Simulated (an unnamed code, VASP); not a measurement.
Al2Ga3P5 in VASP and in the unnamed code

```
CELL_PARAMETERS angstrom
0.00000 -3.89404 0.00000
3.89404 0.00000 0.00000
-1.94702 1.94702 13.76704
ATOMIC_POSITIONS crystal
Al 0.70000 0.70000 0.40000
Al 0.30000 0.30000 0.60000
Ga 0.90001 0.90001 0.80003
Ga 0.50000 0.50000 0.00000
Ga 0.09999 0.09999 0.19997
P 0.25000 0.75000 0.50000
P 0.84979 0.34979 0.69959
P 0.45002 0.95002 0.90004
P 0.04998 0.54998 0.09996
P 0.65021 0.15021 0.30041
```

Alike in both runs: task single point; functional PBE; k mesh 4 × 4 × 4; occupations gaussian, width 0.1 eV; no spin polarisation.

|  | VASP | unnamed code |
| --- | --- | --- |
| version | VASP 6.6.1 | unnamed code |
| potentials or method | VASP PAW PBE potentials, release 64 (Al, Ga_d, P) | scalar-relativistic, plane waves, PAW |
| plane-wave cutoff (eV) | 520 | 420 |
| valence electrons in the cell | 70 | 70 |

|  | VASP | unnamed code | unnamed code less VASP |
| --- | --- | --- | --- |
| gap on the k mesh at the Fermi level (eV) | 1.56 | 1.56 | +0.001 |
| least direct gap on the mesh (eV) | 1.56 | 1.56 | +0.001 |
| pressure (GPa) | 0.1 | 0.1 | +0.05 |
| traceless stress, the component that is largest in VASP (GPa) | -0.59 | -0.59 | 0.000 |
| rms of the force components (eV/Å) | 0.005 | 0.004 | -0.0014 |

Atom by atom the forces differ by 0.002 eV/Å (rms over components).

How long it took:

|  | VASP | unnamed code |
| --- | --- | --- |
| wall time | not given | 4.7 s |
| run on | 1 core | 4 threads |
| processor | Intel Xeon 6975P-C (Granite Rapids) | AMD EPYC (Zen 3) |
| launch command | `mpirun -np 1 vasp_std > vasp.out` | `dft run input.yaml --threads 4 --pin off --max-ram 8192MiB --backend cpu --events-out ev --progress --plain --runs-dir out` |

Each run was timed once on a host shared with other jobs, which can slow it. A run may also have computed things that aren't shown. The unnamed code was a development build. These times show the scale of the cost.
